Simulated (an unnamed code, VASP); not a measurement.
**One calculation of SnO, two programs**

```
CELL_PARAMETERS angstrom
3.86793 0.00000 0.00000
0.00000 3.86793 0.00000
0.00000 0.00000 5.07357
ATOMIC_POSITIONS crystal
Sn 0.00000 0.50000 0.22849
Sn 0.50000 0.00000 0.77151
O 0.00000 0.00000 0.00000
O 0.50000 0.50000 0.00000
```

Alike in both runs: functional PBE; k mesh 10 × 10 × 8; no spin polarisation.

The unnamed code relaxed the structure, and its values are those at the end. VASP's run is a single point on that final structure, the one shown.

|  | VASP | unnamed code |
| --- | --- | --- |
| version | VASP 6.6.1 | unnamed code |
| potentials or method | VASP PAW PBE potentials, release 64 (Sn_d, O) | scalar-relativistic, plane waves, PAW |
| plane-wave cutoff (eV) | 520 | 420 |
| occupations | gaussian, width 0.01 eV | fixed |
| valence electrons in the cell | 40 | 40 |

|  | VASP | unnamed code | unnamed code less VASP |
| --- | --- | --- | --- |
| gap on the k mesh at the Fermi level (eV) | 0.51 | 0.50 | -0.009 |
| least direct gap on the mesh (eV) | 1.91 | 1.94 | +0.030 |
| pressure (GPa) | 0.2 | 0.0 | -0.18 |
| rms of the force components (eV/Å) | 0.032 | 0.000 | -0.0313 |

Cost of the runs:

|  | unnamed code | VASP |
| --- | --- | --- |
| wall time | 29 s | not given |
| run on | 1 thread | 1 core |
| processor | Intel Xeon 6975P-C (Granite Rapids) | Intel Xeon Platinum 8259CL (Skylake/Cascade Lake) |
| launch command | `dft run input.yaml --threads 1 --pin off --max-ram 2560MiB --backend cpu --events-out ev --progress --plain --runs-dir out` | `mpirun -np 1 vasp_std > vasp.out` |

Each time is that of a single run on a shared host, so it is rough. The unnamed code's time covers its whole relaxation, of 5 steps. The unnamed code was a development build.
